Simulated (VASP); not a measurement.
Input of a VASP 6.6.1 run:

Contents of INCAR:

```
SYSTEM = TiS2
GGA = CA
LDIPOL = .TRUE.
IDIPOL = 3
DIPOL = 0.5 0.5 0.499
ISMEAR = 0
SIGMA = 0.03
LWAVE = .FALSE.
LCHARG = .FALSE.
ISIF = 0
PREC = Accurate
LASPH = .TRUE.
LREAL = .FALSE.
ALGO = Normal
EDIFF = 1E-6
NELM = 120
GGA_COMPAT = .FALSE.
ENCUT = 620
EFERMI = MIDGAP
NELMDL = -8
NBANDS = 23
```

File KPOINTS:

```
Automatic mesh
0
Gamma
  15 15 1
  0 0 0
```

The input POSCAR:

```
TiS2
1.0
    3.4257416928      0.0000000000      0.0000000000
   -1.7128708464     -2.9667793328      0.0000000000
    0.0000000000      0.0000000000    -18.8031642776
Ti S
1 2
Direct
    0.0000000000      0.0000000000      0.4999076600
    0.3333333300      0.6666666700      0.4254603000
    0.6666666700      0.3333333300      0.5718805700
```

Potentials or basis: VASP PAW LDA potentials, release 64 (Ti_sv, S).

Launch:

```sh
$ cat potpaw_LDA.64/Ti_sv/POTCAR potpaw_LDA.64/S/POTCAR > POTCAR
$ mpirun -np 1 vasp_std > vasp.out
```

Problem. Estimate the band gap on the k mesh.

Solution. 0.09 eV (least direct gap 0.34 eV).

Problem. Predict the largest force.

Solution. 0.307 eV/Å.

Forces on the atoms (eV/Å):
```
Ti   0.000  0.000  0.307
S    0.000  0.000 -0.240
S    0.000  0.000 -0.066
```

Caveat: the cell differs from its parent crystal (last atom moved by 0.05 Å along z).

The LDA single point behind this (3 atoms in its input) needed 2.4 min on one MPI rank of AMD EPYC 9R45 (Zen 5). The host was shared with other jobs, which can slow a run.
